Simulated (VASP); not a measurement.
A run of VASP 6.6.1:

File INCAR:

```
PREC = Accurate
ENCUT = 520
EDIFF = 1E-6
ISMEAR = 0
SIGMA = 0.05
LREAL = False
LASPH = True
NELM = 100
ALGO = Normal
ISIF = 2
LWAVE = False
LCHARG = False
GGA = CA
NBANDS = 20
```

Contents of KPOINTS:

```
regular mesh
0
Gamma
  9 9 9
```

POSCAR

```
Al2O3
1.0
    1.5008432480      0.8665122532      5.7667137800
   -1.5008432480      0.8665122532      5.7667137800
    0.0000000000     -1.7330245065      5.7667137800
Al O
2 3
Direct
    0.7404320700      0.8736904900      0.8070612800
    0.2401104000      0.3733688200      0.3067396100
    0.9718274100      0.9718274100      0.9718274100
    0.4178758700      0.4178758700      0.4178758700
    0.1934948100      0.1934948100      0.1934948100
```

Potentials or basis: VASP PAW LDA potentials, release 64 (Al, O).

Launch:

```bash
$ cat potpaw_LDA.64/Al/POTCAR potpaw_LDA.64/O/POTCAR > POTCAR
$ mpirun -np 1 vasp_std > vasp.out
```

Hardware: 1 thread of Intel(R) Xeon(R) Platinum 8259CL CPU @ 2.50GHz (Skylake/Cascade Lake), on a shared host.

Question: Estimate the wall time of this run.

Answer: It took 15 min on 1 thread of Intel(R) Xeon(R) Platinum 8259CL CPU @ 2.50GHz (Skylake/Cascade Lake) (shared host), peak memory 0.43 GiB. Counts: scf iterations 13, k points 365.
